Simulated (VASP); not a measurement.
# HC20 in VASP: a series of runs, part 2 of 2

VASP 6.6.1.

## Step 4: Single point, LDA

INCAR

```
ALGO = Normal ; DIPOL = 0.5 0.5 0.290
EDIFF = 1E-6 ; ENCUT = 520
IDIPOL = 3 ; ISIF = 2
ISMEAR = 0 ; LASPH = T
LCHARG = T ; LDIPOL = T
LELF = T ; LREAL = Auto
LUSENCCL = F ; LVACPOTAV = T
LVHAR = T ; LWAVE = F
NBANDS = 108 ; NELM = 60
PREC = Accurate ; SIGMA = 0.05
```

KPOINTS

```
k-points
0
Gamma
  4 4 1
```

POSCAR

```
HC20
1.0
    7.2015518731      0.0000000000      0.0000000000
   -3.3194130427      7.7907812636      0.0000000000
    0.0000000000      0.0000000000     22.7916832250
C H
40 2
Direct
    0.2501129010      0.1667043003      0.1755026147
    0.2501129010      0.6667043003      0.1755026147
    0.7501129009      0.1667043003      0.1755026147
    0.7501129009      0.6667043003      0.1755026147
    0.2498870990      0.3332956997      0.1755026147
    0.2498870990      0.8332956997      0.1755026147
    0.7498870990      0.3332956997      0.1755026147
    0.7498870990      0.8332956997      0.1755026147
    0.2501129010      0.4167043003      0.2291325538
    0.2501129010      0.9167043003      0.2291325538
    0.7501129009      0.4167043003      0.2291325538
    0.7501129009      0.9167043003      0.2291325538
    0.2498870990      0.0832956997      0.2291325538
    0.2498870991      0.5832956997      0.2291325538
    0.7498870990      0.0832956997      0.2291325538
    0.7498870990      0.5832956997      0.2291325538
    0.2500458055      0.1676520614      0.2827258575
    0.2500458055      0.6676520614      0.2827258575
    0.7500458055      0.1676520614      0.2827258575
    0.7500458055      0.6676520614      0.2827258575
    0.2499541945      0.3323479386      0.2827258575
    0.2499541945      0.8323479386      0.2827258575
    0.7499541945      0.3323479386      0.2827258575
    0.7499541945      0.8323479386      0.2827258575
    0.2500622594      0.4183368654      0.3365410697
    0.2500622594      0.9183368654      0.3365410697
    0.7500622594      0.4183368654      0.3365410697
    0.7500622594      0.9183368654      0.3365410697
    0.2499377406      0.0816631346      0.3365410697
    0.2499377406      0.5816631346      0.3365410697
    0.7499377406      0.0816631346      0.3365410697
    0.7499377406      0.5816631346      0.3365410697
    0.2501903787      0.1771682769      0.3857408485
    0.2501903787      0.6771682769      0.3857408485
    0.7501903787      0.1771682769      0.3857408485
    0.7501903787      0.6771682769      0.3857408485
    0.2498096213      0.3228317231      0.3857408485
    0.2498096213      0.8228317231      0.3857408485
    0.7498096213      0.3228317231      0.3857408485
    0.7498096213      0.8228317231      0.3857408485
    0.9998096213      0.2685715476      0.4476055201
    0.9998096213      0.3770918985      0.4476055201
```

Command:

```bash
cat potpaw_LDA.64/C/POTCAR potpaw_LDA.64/H/POTCAR > POTCAR
mpirun -np 1 vasp_std > vasp.out
```

Run time: 7.3 min. Hardware: 1 × NVIDIA H100 80GB with 1 thread of AMD EPYC 7R13 (Zen 3), shared host; peak memory 2.3 GiB.

Results (log left out):

| Item | Value |
| --- | --- |
| Free energy | -368.8972 eV |
| Largest force | 6.930 eV/Å |
| Band gap on the k mesh | 0.01 eV (least direct gap 0.03 eV) |

Forces on the atoms (eV/Å):
```
C   -2.629  6.302  1.116
C   -2.725  6.269  1.135
C   -2.670  6.265  1.101
C   -2.682  6.271  1.121
C    2.618 -6.309  1.132
C    2.736 -6.253  1.114
C    2.666 -6.272  1.096
C    2.676 -6.273  1.127
C   -0.140  0.392 -1.203
C   -0.181  0.385 -1.204
C   -0.147  0.388 -1.164
C   -0.178  0.383 -1.214
C    0.132 -0.377 -1.191
C    0.176 -0.388 -1.198
C    0.177 -0.371 -1.175
C    0.161 -0.394 -1.207
C   -0.001 -0.087 -0.029
C   -0.009 -0.013  0.000
C    0.033  0.068 -0.056
C    0.008 -0.017  0.028
C   -0.005  0.025  0.020
C   -0.012 -0.010  0.021
C    0.086 -0.018 -0.063
C   -0.009  0.018  0.037
C   -0.048  0.030  0.029
C    0.006  0.026  0.024
C    0.002 -0.057  0.097
C   -0.023 -0.062 -0.004
C    0.026  0.188 -0.036
C    0.047 -0.031  0.005
C   -0.015  0.057  0.089
C   -0.050  0.009  0.008
C    0.233 -0.511  0.139
C    0.051 -0.182  0.125
C   -0.438 -0.610 -0.436
C    0.091 -0.201  0.054
C   -0.016  0.149 -0.051
C   -0.100  0.148  0.025
C   -0.757  0.144 -0.453
C   -0.081  0.210  0.060
H   -0.681  3.224  0.443
H    1.675 -2.514  0.537
```

Levels at points of the mesh, in eV from the valence-band top:
```
           k point  band 78  band 79  band 80  band 81  band 82  band 83  band 84  band 85
(0.00, 0.00, 0.00)    -0.91    -0.82    -0.20     0.00     0.06     0.48     0.61     0.64
(0.50, 0.00, 0.00)    -0.97    -0.94    -0.14    -0.10     0.16     0.22     0.68     0.93
(0.00, 0.50, 0.00)    -1.09    -1.08    -1.08    -1.05     0.58     0.63     0.66     0.68
(0.50, 0.50, 0.00)    -1.17    -1.04    -0.79    -0.77     0.46     0.53     0.75     0.79
```

## Step 5: Single point, LDA

INCAR

```
SYSTEM = HC20
PREC = Accurate
ENCUT = 520
EDIFF = 1E-6
ISMEAR = 0
SIGMA = 0.05
LREAL = Auto
LASPH = .True.
NELM = 80
ALGO = Normal
ISIF = 2
LWAVE = .False.
LCHARG = .False.
LDIPOL = .True.
IDIPOL = 3
DIPOL = 0.5 0.5 0.289
NBANDS = 108
LUSENCCL = .False.
```

KPOINTS

```
regular mesh
0
Gamma
  4 4 1
  0 0 0
```

POSCAR, as its differences from that of step 4:

```diff
@@ -48,3 +48,3 @@
     0.7498096213      0.8228317231      0.3857408485
-    0.9998096213      0.2685715476      0.4476055201
-    0.9998096213      0.3770918985      0.4476055201
+    0.9998096213      0.2531023790      0.4335653110
+    0.9998096213      0.3925610672      0.4335653110
```

Potentials or basis: VASP PAW LDA potentials, release 64 (C, H).

Command:

```bash
cat potpaw_LDA.64/C/POTCAR potpaw_LDA.64/H/POTCAR > POTCAR
mpirun -np 1 vasp_std > vasp.out
```

OUTCAR:

```text
SYSTEM = HC20
   PREC = Accurate
   ENCUT = 520
   EDIFF = 1E-6
   ISMEAR = 0
   LREAL = Auto
   LASPH = .True.
   NELM = 80
   ISIF = 2

 ion  position               nearest neighbor table
   1  0.250  0.167  0.176-   5 1.41  13 1.41
   2  0.250  0.667  0.176-   6 1.41  14 1.41
   3  0.750  0.167  0.176-   7 1.41  15 1.41
   4  0.750  0.667  0.176-   8 1.41  16 1.41
   5  0.250  0.333  0.176-   1 1.41   9 1.41
   6  0.250  0.833  0.176-   2 1.41  10 1.41
   7  0.750  0.333  0.176-   3 1.41  11 1.41
   8  0.750  0.833  0.176-   4 1.41  12 1.41
   9  0.250  0.417  0.229-  14 1.41   5 1.41  21 1.41
  10  0.250  0.917  0.229-  13 1.41   6 1.41  22 1.41
  11  0.750  0.417  0.229-  16 1.41   7 1.41  23 1.41
  12  0.750  0.917  0.229-  15 1.41   8 1.41  24 1.41
  13  0.250  0.083  0.229-  10 1.41   1 1.41  17 1.41
  14  0.250  0.583  0.229-   9 1.41   2 1.41  18 1.41
[... 16 lines left out ...]
  31  0.750  0.082  0.337-  35 1.38  28 1.38  19 1.43
  32  0.750  0.582  0.337-  36 1.38  27 1.38  20 1.43
  33  0.250  0.177  0.386-  37 1.23  29 1.38
  34  0.250  0.677  0.386-  38 1.23  30 1.38
  35  0.750  0.177  0.386-  39 1.23  31 1.38
  36  0.750  0.677  0.386-  40 1.23  32 1.38
  37  0.250  0.323  0.386-  33 1.23  25 1.38
  38  0.250  0.823  0.386-  34 1.23  26 1.38
  39  0.750  0.323  0.386-  35 1.23  27 1.38
  40  0.750  0.823  0.386-  36 1.23  28 1.38
  41  1.000  0.253  0.434-
  42  1.000  0.393  0.434-

  LATTYP: Found a simple monoclinic cell.
 ALAT       =     7.2015518731
 B/A-ratio  =     3.1648294182
 C/A-ratio  =     1.1759212235
 COS(beta)  =    -0.3919737412

  Lattice vectors:

 A1 = (   7.2015518731,   0.0000000000,   0.0000000000)
 A2 = (   0.0000000000,   0.0000000000, -22.7916832250)
 A3 = (  -3.3194130427,   7.7907812636,   0.0000000000)

Analysis of symmetry for initial positions (statically):
=====================================================================
[... 218 lines left out ...]
   LEPSILON=     F    determine dielectric tensor
   LRPA    =     F    only Hartree local field effects (RPA)
 non-spin polarized calculation
 Gauss-broadening in eV      SIGMA  =   0.05
  energy-cutoff  :      520.00
  volume of cell :     1278.74
 maximum number of plane-waves:     34461
 NGX is ok and might be reduce to    54

 dipolmoment           0.000000      0.000000      0.108773 electrons x Angstroem

 number of electron     162.0000011 magnetization

 dipolmoment           0.000000      0.000000     -0.288982 electrons x Angstroem

 Free energy of the ion-electron system (eV)
  ---------------------------------------------------
  ext. energy  EPLUGINS =         0.00000000
  ---------------------------------------------------
  free energy    TOTEN  =      -367.65727182 eV

  energy without entropy =     -367.64540562  energy(sigma->0) =     -367.65133872

 E-fermi :  -3.3468     XC(G=0):  -3.7758

 val. band max:       -3.3545912477   @ k =   0.0000   0.0000   0.0000
 cond. band min:      -3.3210790530   @ k =  -0.2500   0.2500   0.0000
 fundamental gap:      0.0335121947
 Fermi energy:        -3.3467694063

 k-point     1 :       0.0000    0.0000    0.0000
  band No.  band energies     occupation
      1     -22.1127      2.00000
      2     -21.7804      2.00000
      3     -20.7321      2.00000
      4     -20.5784      2.00000
      5     -20.4417      2.00000
      6     -20.2905      2.00000
[... 949 lines left out ...]
     92      -0.4774      0.00000
     93      -0.4195      0.00000
 [bands above 93 left out]

------------------------ aborting loop because EDIFF is reached ----------------------------------------

 vacuum level on the upper side and lower side of the slab       (xc-potential included)        -0.585         0.327

  FORCE on cell =-STRESS in cart. coord.  units (eV):
  Direction    XX          YY          ZZ          XY          YZ          ZX
  --------------------------------------------------------------------------------------
  -------------------------------------------------------------------------------------
  Total        0.1577012     -6.6022531     -7.5427598      1.9484268      0.9601725      1.4432013
  in kB        0.1975886     -8.2721661     -9.4505559      2.4412440      1.2030296      1.8082313
  external PRESSURE =      -5.8417111 kB  Pullay stress =       0.0000000 kB

 VOLUME and BASIS-vectors are now :
 -----------------------------------------------------------------------------
  energy-cutoff  :      520.00
  volume of cell :     1278.74
      direct lattice vectors                 reciprocal lattice vectors
     7.201551873  0.000000000  0.000000000     0.138858960  0.059163545 -0.000000000
    -3.319413043  7.790781264  0.000000000     0.000000000  0.128356832  0.000000000
     0.000000000  0.000000000 22.791683225     0.000000000 -0.000000000  0.043875654

 POSITION                                       TOTAL-FORCE (eV/Angst)
 -----------------------------------------------------------------------------------
      1.24784      1.29876      4.00000        -2.619520      6.338672      1.110320
     -0.41187      5.19415      4.00000        -2.754934      6.263594      1.133193
      4.84862      1.29876      4.00000        -2.723192      6.300518      1.074984
      3.18891      5.19415      4.00000        -2.647321      6.320198      1.146241
      0.69323      2.59663      4.00000         2.591655     -6.321976      1.124807
     -0.96648      6.49202      4.00000         2.776715     -6.255332      1.111034
[... 34 lines left out ...]
      6.36003      1.97187      9.88168        -0.457935      3.877736      0.142892
      5.89711      3.05836      9.88168         1.974157     -2.598218      0.476859
 -----------------------------------------------------------------------------------
    total drift:                                0.000217     -0.000228     -0.043521

  FREE ENERGIE OF THE ION-ELECTRON SYSTEM (eV)
  ---------------------------------------------------
  free  energy   TOTEN  =      -367.6572718244 eV

  energy  without entropy=     -367.6454056197  energy(sigma->0) =     -367.65133872

 vacuum level on the upper side and lower side of the slab         2.284         3.214
```

stdout:

```text
Offloading initialized ...    1 GPUs detected
 POSCAR found type information on POSCAR C H
 POSCAR found :  2 types and      42 ions
 scaLAPACK will be used selectively (only on CPU)
 LDA part: xc-table for (Slater(with rela. corr.)+CA(PZ))
 , standard interpolation
 POSCAR, INCAR and KPOINTS ok, starting setup
 FFT: planning ... GRIDC
 FFT: planning ... GRID_SOFT
 FFT: planning ... GRID
 WAVECAR not read
 entering main loop
```

It took 6.2 min on 1 × NVIDIA H100 80GB with 1 thread of AMD EPYC 7R13 (Zen 3), shared host; peak memory 2.2 GiB.

What came out:

```
Free energy            : -367.6573 eV
Largest force          : 6.948 eV/Å
Band gap on the k mesh : 0.03 eV (least direct gap 0.08 eV)
```

Forces in eV/Å, atoms in the order of the input:
```
C   -2.620  6.339  1.110
C   -2.755  6.264  1.133
C   -2.723  6.301  1.075
C   -2.647  6.320  1.146
C    2.592 -6.322  1.125
C    2.777 -6.255  1.111
C    2.700 -6.308  1.062
C    2.651 -6.315  1.143
C   -0.113  0.387 -1.219
C   -0.178  0.366 -1.190
C   -0.135  0.363 -1.125
C   -0.180  0.364 -1.219
C    0.108 -0.354 -1.159
C    0.180 -0.381 -1.179
C    0.176 -0.342 -1.128
C    0.125 -0.395 -1.224
C   -0.025 -0.159 -0.110
C   -0.017 -0.033 -0.030
C    0.070  0.126 -0.167
C    0.016 -0.027  0.045
C    0.003  0.108  0.052
C   -0.033 -0.020 -0.004
C    0.159 -0.047 -0.154
C   -0.001  0.037  0.046
C    0.024  0.117 -0.264
C    0.064  0.003  0.037
C   -0.029 -0.071  0.070
C   -0.029 -0.095  0.001
C    0.058  0.352 -0.073
C    0.114 -0.102 -0.045
C   -0.122  0.082  0.045
C   -0.088  0.012  0.006
C    0.642 -1.404  0.259
C    0.028 -0.487  0.253
C   -0.076 -1.647 -0.294
C    0.118 -0.306  0.092
C   -0.858  0.589  0.327
C   -0.213  0.356  0.076
C   -1.167  0.989 -0.344
C   -0.112  0.318  0.096
H   -0.458  3.878  0.143
H    1.974 -2.598  0.477
```

## Step 6: Single point, LDA

INCAR

```
PREC = Accurate
ENCUT = 520
EDIFF = 1E-6
ISMEAR = 0
SIGMA = 0.05
LREAL = Auto
LASPH = True
NELM = 80
ALGO = Normal
ISIF = 2
LWAVE = False
LCHARG = True
LDIPOL = True
IDIPOL = 3
DIPOL = 0.5 0.5 0.290
LELF = True
LVHAR = True
LVACPOTAV = True
NBANDS = 108
LUSENCCL = False
```

KPOINTS

```
regular mesh
0
Gamma
  4 4 1
```

POSCAR, as its differences from that of step 5:

```diff
@@ -48,3 +48,3 @@
     0.7498096213      0.8228317231      0.3857408485
-    0.9998096213      0.2531023790      0.4335653110
-    0.9998096213      0.3925610672      0.4335653110
+    0.9998096213      0.2531023790      0.4616457293
+    0.9998096213      0.3925610672      0.4616457293
```

Potentials or basis: VASP PAW LDA potentials, release 64 (C, H).

Command:

```bash
cat potpaw_LDA.64/C/POTCAR potpaw_LDA.64/H/POTCAR > POTCAR
mpirun -np 1 vasp_std > vasp.out
```

Run time: 5.2 min. Hardware: 1 × NVIDIA H100 80GB with 1 thread of AMD EPYC 7R13 (Zen 3), shared host; peak memory 2.3 GiB.

It converged, with:

- Free energy: -368.1015 eV
- Largest force: 6.922 eV/Å
- Band gap on the k mesh: 0.01 eV (least direct gap 0.02 eV)

Forces on the atoms (eV/Å):
```
C   -2.635  6.297  1.113
C   -2.713  6.268  1.125
C   -2.667  6.269  1.104
C   -2.685  6.276  1.119
C    2.630 -6.301  1.125
C    2.719 -6.260  1.111
C    2.663 -6.277  1.102
C    2.681 -6.275  1.122
C   -0.146  0.400 -1.197
C   -0.178  0.392 -1.197
C   -0.149  0.391 -1.174
C   -0.175  0.388 -1.207
C    0.142 -0.384 -1.192
C    0.174 -0.393 -1.195
C    0.172 -0.378 -1.183
C    0.164 -0.396 -1.201
C   -0.001 -0.067 -0.012
C   -0.003 -0.015  0.008
C    0.027  0.034 -0.034
C    0.005 -0.012  0.021
C   -0.005  0.009  0.020
C   -0.011 -0.005  0.021
C    0.056  0.001 -0.040
C   -0.006  0.013  0.028
C   -0.061  0.044  0.054
C    0.006  0.025  0.022
C    0.005 -0.051  0.062
C   -0.019 -0.033 -0.007
C    0.012  0.125 -0.031
C    0.036 -0.027  0.002
C   -0.020  0.047  0.055
C   -0.034 -0.005  0.006
C    0.182 -0.368  0.107
C    0.047 -0.186  0.130
C   -0.224 -0.378 -0.264
C    0.086 -0.183  0.055
C   -0.024  0.083  0.005
C   -0.096  0.148  0.033
C   -0.440  0.120 -0.268
C   -0.076  0.192  0.069
H   -1.406  4.271  0.253
H    1.969 -3.802  0.331
```

Levels at points of the mesh, in eV from the valence-band top:
| k point | band 78 | band 79 | band 80 | band 81 | band 82 | band 83 | band 84 | band 85 |
| --- | --- | --- | --- | --- | --- | --- | --- | --- |
| (0.00, 0.00, 0.00) | -0.91 | -0.82 | -0.20 | 0.00 | 0.04 | 0.50 | 0.61 | 0.63 |
| (0.50, 0.00, 0.00) | -0.97 | -0.94 | -0.13 | -0.10 | 0.17 | 0.21 | 0.69 | 0.90 |
| (0.00, 0.50, 0.00) | -1.09 | -1.08 | -1.08 | -1.06 | 0.59 | 0.64 | 0.66 | 0.67 |
| (0.50, 0.50, 0.00) | -1.17 | -1.07 | -0.79 | -0.78 | 0.47 | 0.52 | 0.76 | 0.78 |

## Step 7: Summary

| cell | gap on the mesh (eV) | largest force (eV/Å) |
| --- | --- | --- |
| as given, atomic positions A | 0.01 | 6.94 |
| as given, atomic positions B | 0.05 | 6.97 |
| as given, atomic positions C | 0.01 | 6.93 |
| as given, atomic positions D | 0.03 | 6.95 |
| as given, atomic positions E | 0.01 | 6.92 |

Alike in all rows: task single point; level LDA; potentials or basis VASP PAW LDA potentials, release 64 (C, H); no spin polarisation; k mesh 4 × 4 × 1; cutoff (eV) 520; smearing gaussian 0.05 eV.

Caveats: the smearing spreads over this small gap (at least some runs).

Total energies depend on the potentials used, so only differences within one code and one set of settings carry meaning.
